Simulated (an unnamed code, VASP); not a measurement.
## One calculation of MoSe2, two programs

```
Se Mo
1.0
     3.37000    0.00000    0.00000
    -1.68500    2.91851    0.00000
     0.00000    0.00000   32.68329
Se Mo
2 1
Direct
  0.33333 0.66667 0.45140
  0.33333 0.66667 0.54858
  0.00000 0.00000 0.49999
```

Alike in both runs: task single point; functional PBE; dispersion D3(BJ); k mesh 9 × 9 × 1; occupations gaussian, width 0.02 eV; no spin polarisation.

|  | VASP | unnamed code |
| --- | --- | --- |
| version | VASP 6.6.1 | unnamed code |
| potentials or method | VASP PAW PBE potentials, release 64 (Se, Mo_sv), cutoff 400 eV | scalar-relativistic, plane waves, PAW |
| valence electrons in the cell | 26 | 46 |

VASP gave:

```
gap on the k mesh at the Fermi level (eV) : 1.03
least direct gap on the mesh (eV)         : 1.22
rms of the force components (eV/Å)        : 0.491
```

**Question.** Which values does the unnamed code return?

**Answer.** gap on the k mesh at the Fermi level (eV): 1.04; least direct gap on the mesh (eV): 1.22; rms of the force components (eV/Å): 0.470.

VASP's potentials hold 26 valence electrons a cell and the unnamed code's 46, so a difference there can come from the potentials and not from the codes. The unnamed code's warnings: structure snapped to symmetry.

Cost of the runs:

- unnamed code: 12 s of wall time on 2 threads of an Arm Neoverse N1, started by `dft run input.yaml --threads 2 --pin off --max-ram 6144MiB --backend cpu --events-out ev --progress --plain --runs-dir out`.

Each run was timed once on a host shared with other jobs, which can slow it. A time includes anything else that the run computed. The unnamed code was a development build. These times show the scale of the cost.
